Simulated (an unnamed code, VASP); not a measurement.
## GaN in VASP and in the unnamed code

```
CELL_PARAMETERS angstrom
0.06376 2.24895 2.24895
2.24895 0.06376 2.24895
2.31271 2.31271 0.00000
ATOMIC_POSITIONS crystal
Ga 0.00412 0.00412 0.99588
N 0.24588 0.24588 0.25412
```

Change from the starting cell: shear_xy strain +5.7%.

Alike in both runs: task single point; functional r2SCAN; k mesh 10 × 10 × 10; no spin polarisation.

|  | VASP | unnamed code |
| --- | --- | --- |
| version | VASP 6.6.1 | unnamed code |
| potentials or method | VASP PAW PBE potentials, release 64 (Ga_d, N_h) | plane waves, PAW |
| plane-wave cutoff (eV) | 1460 | 500 |
| occupations | gaussian, width 0.01 eV | fixed |
| valence electrons in the cell | 18 | 18 |

|  | VASP | unnamed code | unnamed code less VASP |
| --- | --- | --- | --- |
| gap on the k mesh at the Fermi level (eV) | 1.90 | 1.91 | +0.011 |
| pressure (GPa) | 1.3 | 0.2 | -1.13 |
| traceless stress, the component that is largest in VASP (GPa) | -9.24 | -9.18 | +0.053 |
| rms of the force components (eV/Å) | 0.008 | 0.002 | -0.0066 |

VASP's potentials were made for PBE, not for r2SCAN. Atom by atom the forces differ by 0.007 eV/Å (rms over components).
